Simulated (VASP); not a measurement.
# WS2 (P6_3/mmc) in VASP: further runs, part 2 of 2

VASP 6.6.1.

## (3) Single point, r2SCAN (biaxial strain in the a-b plane: -2.0 %)

POSCAR

```
WS2
1.0
    3.1179865370      0.0000000000      0.0000000000
   -1.5589932685      2.7002555497      0.0000000000
    0.0000000000      0.0000000000     13.2241887220
W S
2 4
Direct
    0.3333333333      0.6666666667      0.2500000000
    0.6666666667      0.3333333333      0.7500000000
    0.3333333333      0.6666666667      0.6306574699
    0.6666666667      0.3333333333      0.1306574699
    0.3333333333      0.6666666667      0.8693425301
    0.6666666667      0.3333333333      0.3693425301
```

INCAR.step1

```
ALGO = Normal
EDIFF = 1E-4
ENCUT = 520
GGA = PE
ISMEAR = 0
LASPH = True
LCHARG = False
LREAL = False
LWAVE = True
NBANDS = 35
NELM = 100
PREC = Accurate
SIGMA = 0.02
```

INCAR.step2

```
ALGO = Normal
EDIFF = 1E-6
ENCUT = 520
ISIF = 2
ISMEAR = 0
ISTART = 1
LASPH = True
LCHARG = False
LMIXTAU = True
LREAL = False
LWAVE = False
METAGGA = R2SCAN
NBANDS = 35
NELM = 100
PREC = Accurate
SIGMA = 0.02
```

KPOINTS

```
k-points
0
Gamma
  12 12 2
```

Potentials or basis: VASP PAW PBE potentials, release 64 (W_sv, S).

Command:

```
cat potpaw_PBE.64/W_sv/POTCAR potpaw_PBE.64/S/POTCAR > POTCAR
cp INCAR.step1 INCAR
mpirun -np 1 vasp_std > vasp.out
cp INCAR.step2 INCAR
mpirun -np 1 vasp_std > vasp.out
```

OUTCAR:

```text
EDIFF = 1E-6
   ENCUT = 520
   ISIF = 2
   ISMEAR = 0
   ISTART = 1
   LASPH = True
   LREAL = False
   METAGGA = R2SCAN
   NELM = 100
   PREC = Accurate

 ion  position               nearest neighbor table
   1  0.333  0.667  0.250-   4 2.39   6 2.39   4 2.39   6 2.39   4 2.39   6 2.39
   2  0.667  0.333  0.750-   3 2.39   5 2.39   3 2.39   5 2.39   3 2.39   5 2.39
   3  0.333  0.667  0.631-   2 2.39   2 2.39   2 2.39
   4  0.667  0.333  0.131-   1 2.39   1 2.39   1 2.39
   5  0.333  0.667  0.869-   2 2.39   2 2.39   2 2.39
   6  0.667  0.333  0.369-   1 2.39   1 2.39   1 2.39

  LATTYP: Found a hexagonal cell.
 ALAT       =     3.1179865370
 C/A-ratio  =     4.2412590834

  Lattice vectors:

 A1 = (   3.1179865370,   0.0000000000,   0.0000000000)
 A2 = (  -1.5589932685,   2.7002555497,   0.0000000000)
 A3 = (   0.0000000000,   0.0000000000,  13.2241887220)

Analysis of symmetry for initial positions (statically):
=====================================================================
 Subroutine PRICEL returns:
 Original cell was already a primitive cell.

 Routine SETGRP: Setting up the symmetry group for a
 hexagonal supercell.

 Subroutine GETGRP returns: Found 24 space group operations
 (whereof 12 operations were pure point group operations)
 out of a pool of 24 trial point group operations.

The static configuration has the point symmetry D_3d.
 The point group associated with its full space group is D_6h.

Analysis of symmetry for dynamics (positions and initial velocities):
=====================================================================
 Subroutine PRICEL returns:
 Original cell was already a primitive cell.

 Routine SETGRP: Setting up the symmetry group for a
 hexagonal supercell.
[... 131 lines left out ...]
   IALGO  =     38    algorithm
   IMIX   =      4    mixing-type and parameters
     AMIX     =   0.40;   BMIX     =  1.00
     AMIX_MAG =   1.60;   BMIX_MAG =  1.00
  volume/ion in A,a.u.               =      18.56       125.23
  Fermi-wavevector in a.u.,A,eV,Ry     =   1.270164  2.400262 21.950515  1.613317
  Thomas-Fermi vector in A             =   2.403166
   LORBIT       =      0    0 simple, 1 ext, 2 COOP (PROOUT), +10 PAW based schemes
   METAGGA = R2SCAN    functional components
   LHFCALC =     F    Hartree Fock is set to
   AEXX    =    0.0000 exact exchange contribution
   IVDW    =     0    specifies the selected vdW correction
   LEPSILON=     F    determine dielectric tensor
   LRPA    =     F    only Hartree local field effects (RPA)
 non-spin polarized calculation
 Gauss-broadening in eV      SIGMA  =   0.02
  energy-cutoff  :      520.00
  volume of cell :      111.34
 maximum number of plane-waves:      3024
 NGX is ok and might be reduce to    24

 number of electron      52.0000001 magnetization

 Free energy of the ion-electron system (eV)
  ---------------------------------------------------
  ext. energy  EPLUGINS =         0.00000000
  ---------------------------------------------------
  free energy    TOTEN  =      -140.07230181 eV

  energy without entropy =     -140.07230181  energy(sigma->0) =     -140.07230181

 E-fermi :   6.5710     XC(G=0): -11.2713

 val. band max:        6.4012657031   @ k =   0.0000   0.0000   0.0000
 cond. band min:       7.9067571990   @ k =   0.1667   0.1667   0.0000
 fundamental gap:      1.5054914959
 Fermi energy:         6.5710340389

 k-point     1 :       0.0000    0.0000    0.0000
  band No.  band energies     occupation
      1     -69.7703      2.00000
      2     -69.7703      2.00000
      3     -33.4122      2.00000
      4     -33.4122      2.00000
      5     -33.1802      2.00000
      6     -33.1802      2.00000
[... 901 lines left out ...]
     34      10.9801      0.00000
     35      13.3309      0.00000

 [... further k-points ...]

------------------------ aborting loop because EDIFF is reached ----------------------------------------

  FORCE on cell =-STRESS in cart. coord.  units (eV):
  Direction    XX          YY          ZZ          XY          YZ          ZX
  --------------------------------------------------------------------------------------
  -------------------------------------------------------------------------------------
  Total        4.6785297      4.6785297      0.5375208      0.0000000      0.0000000      0.0000000
  in kB       67.3242980     67.3242980      7.7349531      0.0000000      0.0000000      0.0000000
  external PRESSURE =      47.4611831 kB  Pullay stress =       0.0000000 kB

 VOLUME and BASIS-vectors are now :
 -----------------------------------------------------------------------------
  energy-cutoff  :      520.00
  volume of cell :      111.34
      direct lattice vectors                 reciprocal lattice vectors
     3.117986537  0.000000000  0.000000000     0.320719794  0.185167659  0.000000000
    -1.558993269  2.700255550  0.000000000     0.000000000  0.370335319  0.000000000
     0.000000000  0.000000000 13.224188722     0.000000000  0.000000000  0.075619006

 POSITION                                       TOTAL-FORCE (eV/Angst)
 -----------------------------------------------------------------------------------
     -0.00000      1.80017      3.30605         0.000000     -0.000000      0.000000
      1.55899      0.90009      9.91814        -0.000000     -0.000000      0.000000
     -0.00000      1.80017      8.33993         0.000000     -0.000000     -0.101047
      1.55899      0.90009      1.72784         0.000000      0.000000     -0.101047
     -0.00000      1.80017     11.49635         0.000000     -0.000000      0.101047
      1.55899      0.90009      4.88426        -0.000000      0.000000      0.101047
 -----------------------------------------------------------------------------------
    total drift:                               -0.000000      0.000000     -0.000000

  FREE ENERGIE OF THE ION-ELECTRON SYSTEM (eV)
  ---------------------------------------------------
  free  energy   TOTEN  =      -140.0723018136 eV

  energy  without entropy=     -140.0723018136  energy(sigma->0) =     -140.07230181
```

OUTCAR.step1:

```text
EDIFF = 1E-4
   ENCUT = 520
   GGA = PE
   ISMEAR = 0
[... 1152 lines left out ...]
     -0.00000      1.80017      8.33993        -0.000000      0.000000     -0.332009
      1.55899      0.90009      1.72784         0.000000      0.000000     -0.332009
     -0.00000      1.80017     11.49635        -0.000000     -0.000000      0.332009
      1.55899      0.90009      4.88426         0.000000     -0.000000      0.332009
 -----------------------------------------------------------------------------------
    total drift:                               -0.000000      0.000000     -0.000000

  FREE ENERGIE OF THE ION-ELECTRON SYSTEM (eV)
  ---------------------------------------------------
  free  energy   TOTEN  =       -47.2265395156 eV

  energy  without entropy=      -47.2265395156  energy(sigma->0) =      -47.22653952
```

OSZICAR.step1:

```text
N       E                     dE             d eps       ncg     rms          rms(c)
DAV:   1     0.517013240031E+03    0.51701E+03   -0.28467E+04  2924   0.148E+03
DAV:   2    -0.164569449584E+02   -0.53347E+03   -0.51374E+03  3125   0.408E+02
DAV:   3    -0.489914308194E+02   -0.32534E+02   -0.31990E+02  3321   0.962E+01
DAV:   4    -0.498071800662E+02   -0.81575E+00   -0.81214E+00  3231   0.160E+01
DAV:   5    -0.498258040771E+02   -0.18624E-01   -0.18615E-01  3230   0.251E+00    0.398E+01
DAV:   6    -0.475838647191E+02    0.22419E+01   -0.75969E+00  3039   0.187E+01    0.171E+01
DAV:   7    -0.473608252587E+02    0.22304E+00   -0.25916E+00  2968   0.814E+00    0.670E+00
DAV:   8    -0.472267646988E+02    0.13406E+00   -0.39894E-01  3056   0.435E+00    0.213E+00
DAV:   9    -0.472293975396E+02   -0.26328E-02   -0.50873E-02  3201   0.115E+00    0.122E+00
DAV:  10    -0.472270961540E+02    0.23014E-02   -0.27073E-02  3170   0.105E+00    0.367E-01
DAV:  11    -0.472265315565E+02    0.56460E-03   -0.42134E-03  2909   0.388E-01    0.156E-01
DAV:  12    -0.472265395156E+02   -0.79591E-05   -0.19077E-04  2159   0.730E-02
   1 F= -.47226540E+02 E0= -.47226540E+02  d E =-.140499E-54
```

It took 3.5 min on 1 thread of Intel Xeon 6975P-C (Granite Rapids), shared host; peak memory 0.31 GiB.

Results:

```yaml
Free_energy: -140.0723 eV
Pressure: 4.7 GPa
Largest_force: 0.101 eV/Å
Band_gap_on_the_k_mesh: 1.51 eV (least direct gap 2.17 eV)
```

Forces in eV/Å, atoms in the order of the input:
```
W    0.000  0.000  0.000
W    0.000  0.000  0.000
S    0.000  0.000 -0.101
S    0.000  0.000 -0.101
S    0.000  0.000  0.101
S    0.000  0.000  0.101
```

Levels at points of the mesh, in eV from the valence-band top:
| k point | band 22 | band 23 | band 24 | band 25 | band 26 | band 27 | band 28 | band 29 | band 30 | band 31 |
| --- | --- | --- | --- | --- | --- | --- | --- | --- | --- | --- |
| (0.00, 0.00, 0.00) | -1.91 | -1.89 | -1.89 | -0.96 | 0.00 | 2.95 | 2.95 | 2.95 | 2.95 | 3.00 |
| (0.50, 0.00, 0.00) | -2.73 | -1.59 | -1.51 | -1.39 | -1.33 | 3.01 | 3.03 | 3.24 | 3.47 | 3.89 |
| (0.00, 0.00, 0.50) | -1.90 | -1.90 | -1.90 | -0.34 | -0.34 | 2.95 | 2.95 | 2.95 | 2.95 | 3.04 |
| (0.50, 0.00, 0.50) | -2.77 | -1.55 | -1.55 | -1.36 | -1.36 | 3.02 | 3.02 | 3.37 | 3.37 | 4.12 |

Caveat: the cell differs from its parent crystal (biaxial strain in the a-b plane: -2.0 %); the stress differs along the axes, from 1 to 7 GPa; the PAW data sets were made with another functional, which shifts forces and pressure a little; spin-orbit coupling is left out, which moves the levels of the heavy elements.
